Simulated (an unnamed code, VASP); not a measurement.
## Fe3Co2 in VASP and in the unnamed code

INCAR

```
SYSTEM = Fe3Co2
ALGO     = Fast           ! electronic algorithm
EDIFF    = 1E-6           ! SCF threshold, eV
EDIFFG   = -0.04          ! ionic threshold
ENCUT    = 600            ! plane-wave cutoff, eV
GGA      = PE             ! functional
IBRION   = 2              ! ionic algorithm
ISIF     = 3              ! what is computed and relaxed
ISMEAR   = 0              ! smearing method
ISPIN    = 2              ! spin polarisation
LASPH    = .TRUE.         ! aspherical terms in the spheres
LCHARG   = .FALSE.        ! write CHGCAR
LMAXMIX  = 4              ! l up to which the mixer works
LORBIT   = 11             ! projections on sites
LREAL    = .FALSE.        ! projectors in reciprocal space
LWAVE    = .FALSE.        ! write WAVECAR
MAGMOM   = 4 4 -4 -4 4 4 -3 3 3 -3 ! initial moments
NELM     = 150            ! most SCF steps
NSW      = 90             ! ionic steps
PREC     = Accurate       ! precision mode
SIGMA    = 0.1            ! smearing width, eV
```

File KPOINTS:

```
k-points
0
G
  6 6 1
  0 0 0
```

Contents of POSCAR:

```
Fe3Co2
1.0
    2.4999107200      0.0000000000      0.0000000000
   -1.2499553600      2.1649861900      0.0000000000
    0.0000000000      0.0000000000     20.2930307900
Fe Co
6 4
Direct
    0.3333333300      0.6666666700      0.2500000000
    0.3333333300      0.6666666700      0.6500000000
    0.3333333300      0.6666666700      0.8500000000
    0.6666666700      0.3333333300      0.1500000000
    0.6666666700      0.3333333300      0.3500000000
    0.6666666700      0.3333333300      0.7500000000
    0.3333333300      0.6666666700      0.0500000000
    0.3333333300      0.6666666700      0.4500000000
    0.6666666700      0.3333333300      0.5500000000
    0.6666666700      0.3333333300      0.9500000000
```

Input for the unnamed code:

```yaml
crystal:
  lattice:
    - [2.49991072, 0.0, 0.0]
    - [-1.24995536, 2.16498619, 0.0]
    - [0.0, 0.0, 20.29303079]
  atoms:
    - { symbol: Fe, position: [0.33333333, 0.66666667, 0.25], spin: 4.0 }
    - { symbol: Fe, position: [0.33333333, 0.66666667, 0.65], spin: 4.0 }
    - { symbol: Fe, position: [0.33333333, 0.66666667, 0.85], spin: -4.0 }
    - { symbol: Fe, position: [0.66666667, 0.33333333, 0.15], spin: -4.0 }
    - { symbol: Fe, position: [0.66666667, 0.33333333, 0.35], spin: 4.0 }
    - { symbol: Fe, position: [0.66666667, 0.33333333, 0.75], spin: 4.0 }
    - { symbol: Co, position: [0.33333333, 0.66666667, 0.05], spin: -3.0 }
    - { symbol: Co, position: [0.33333333, 0.66666667, 0.45], spin: 3.0 }
    - { symbol: Co, position: [0.66666667, 0.33333333, 0.55], spin: 3.0 }
    - { symbol: Co, position: [0.66666667, 0.33333333, 0.95], spin: -3.0 }
basis:
  ecutwfc: 420
kpoints:
  mp_grid: { grid: [6, 6, 1] }
hamiltonian:
  xc: pbe
scf:
  occupations: { method: gaussian, width: 0.1 }
  lower_state_search: "off"
output:
  forces: true
  stress: true
  eigenvalues: true
  populations: true
magnetization:
  spin_polarized: true
relax:
  adjacent_minimum: "off"
  f_tol: 0.04
  max_steps: 70
  cell: { stress_tol: 0.4 }
```

Alike in both runs: task relaxation of cell and atoms; functional PBE; k mesh 6 × 6 × 1; occupations gaussian, width 0.1 eV; collinear spin.

|  | VASP | unnamed code |
| --- | --- | --- |
| version | VASP 6.6.1 | unnamed code |
| potentials or method | VASP PAW PBE potentials, release 64 (Fe, Co) | scalar-relativistic, plane waves, PAW |
| plane-wave cutoff (eV) | 600 | 420 |
| valence electrons in the cell | 84 | 164 |

The unnamed code gave:

| Item | Value |
| --- | --- |
| gap on the k mesh at the Fermi level, each at its own relaxed structure (eV) | none |
| net moment per atom (μB) | 0.51 |
| size of the moment on the site where the two differ most (μB) | 1.72 |
| relaxed volume (Å³/atom) | 11.02 |
| relaxed length of the cell vector where the two differ most in proportion (Å) | 2.480 |

Problem. Estimate VASP's values.

Solution. gap on the k mesh at the Fermi level, each at its own relaxed structure (eV): none; net moment per atom (μB): 0.53; size of the moment on the site where the two differ most (μB): 1.65; relaxed volume (Å³/atom): 11.03; relaxed length of the cell vector where the two differ most in proportion (Å): 2.480.

Site moments also hang on the region over which each program counts them. A gap of «none» marks a metal or a gap that the smearing closes. VASP's potentials hold 84 valence electrons a cell and the unnamed code's 164, so a difference there can come from the potentials and not from the codes.

The k mesh is coarse, so the values compare programs but aren't converged.

Time and hardware:

|  | VASP | unnamed code |
| --- | --- | --- |
| wall time | not given | 51 s |
| run on | 1 core | 1 thread |
| processor | Intel Xeon 6975P-C (Granite Rapids) | Intel Xeon 6975P-C (Granite Rapids) |
| launch command | `mpirun -np 1 vasp_std > vasp.out` | `dft run input.yaml --threads 1 --pin off --max-ram 2560MiB --backend cpu --events-out ev --progress --plain --runs-dir out` |

Each run was timed once on a host shared with other jobs, which can slow it. The unnamed code's time covers its whole relaxation, of 5 steps. The unnamed code was a development build.
